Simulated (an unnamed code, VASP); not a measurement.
# One calculation of SrC2, two programs

```
Sr C
1.0
    -1.69486    1.69486    2.99030
     1.69486   -1.69486    2.99030
     1.69486    1.69486   -2.99030
Sr C
1 2
Cartesian
  0.0000 0.0000 0.0000
  0.0000 0.0000 2.3741
  0.0000 0.0000 3.6065
```

Change from the starting cell: volume scaled by 0.6, LAPW.

Alike in both runs: task single point; functional LDA; k mesh 12 × 12 × 12; occupations fermi-dirac, width 0.05 eV; no spin polarisation.

|  | VASP | unnamed code |
| --- | --- | --- |
| version | VASP 6.6.1 | unnamed code |
| potentials or method | VASP PAW LDA potentials, release 64 (Sr_sv, C), cutoff 520 eV | all-electron LAPW, scalar-relativistic |

The unnamed code gave:

| Item | Value |
| --- | --- |
| pressure (GPa) | 62.7 |
| traceless stress, the component that is largest in VASP (GPa) | 0.20 |
| rms of the force components (eV/Å) | 0.002 |

Task: What did VASP give for the same quantities?

Result: Pressure (GPa): 64.4; traceless stress, the component that is largest in VASP (GPa): 0.55; rms of the force components (eV/Å): 0.063.

LDA's correlation is that of Perdew and Zunger in VASP and of Perdew and Wang (1992) in the unnamed code. Atom by atom the forces differ by 0.065 eV/Å (rms over components). Both programs put the cell under a high pressure, so it lies far from rest at this level. The unnamed code ran all-electron here, and VASP with PAW potentials.

Noted on VASP's run: the cell as given lies far from equilibrium.

Run times:

- unnamed code: 105 s of wall time on 1 thread of an Arm Neoverse V2, started by `dft run input.yaml --threads 1 --pin off --max-ram 3072MiB --backend cpu --events-out ev --progress --plain --runs-dir out`.

Each run was timed once on a shared host, so it is rough. A run may also have computed things that aren't shown. The unnamed code was a development build.
